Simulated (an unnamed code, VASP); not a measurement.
## WC in VASP and in the unnamed code

```xyz
2
Lattice="2.9218 0.0000 0.0000 -1.4609 2.5303 0.0000 0.0000 0.0000 2.8471" Properties=species:S:1:pos:R:3 pbc="T T T"
W     0.0000    0.0000    0.0000
C     1.4609    0.8434    1.4235
```

Alike in both runs: functional PBE; k mesh 18 × 18 × 14; occupations gaussian, width 0.1 eV; no spin polarisation.

The unnamed code relaxed the structure, and its values are those at the end. VASP's run is a single point on that final structure, the one shown.

|  | VASP | unnamed code |
| --- | --- | --- |
| version | VASP 6.6.1 | unnamed code |
| potentials or method | VASP PAW PBE potentials, release 64 (W_sv, C_h) | scalar-relativistic, plane waves, PAW |
| plane-wave cutoff (eV) | 1300 | 420 |
| valence electrons in the cell | 18 | 18 |

```csv
,VASP,unnamed code,unnamed code less VASP
gap on the k mesh at the Fermi level (eV),none,none,-
pressure (GPa),1.0,0.0,-1.03
```

A gap of «none» marks a metal or a gap that the smearing closes.

Spin-orbit coupling is off throughout.

Time and hardware:

|  | VASP | unnamed code |
| --- | --- | --- |
| wall time | not given | 17 s |
| run on | 1 core | 2 threads |
| processor | AMD EPYC 7R43 (Zen 3) | Intel Xeon Platinum 8488C (Sapphire Rapids) |
| launch command | `mpirun -np 1 vasp_std > vasp.out` | `dft run input.yaml --threads 2 --pin off --max-ram 5632MiB --backend cpu --events-out ev --progress --plain --runs-dir out` |

Each time is that of a single run on a host shared with other jobs, which can slow it. The unnamed code's time covers its whole relaxation, of 4 steps. The unnamed code was a development build.
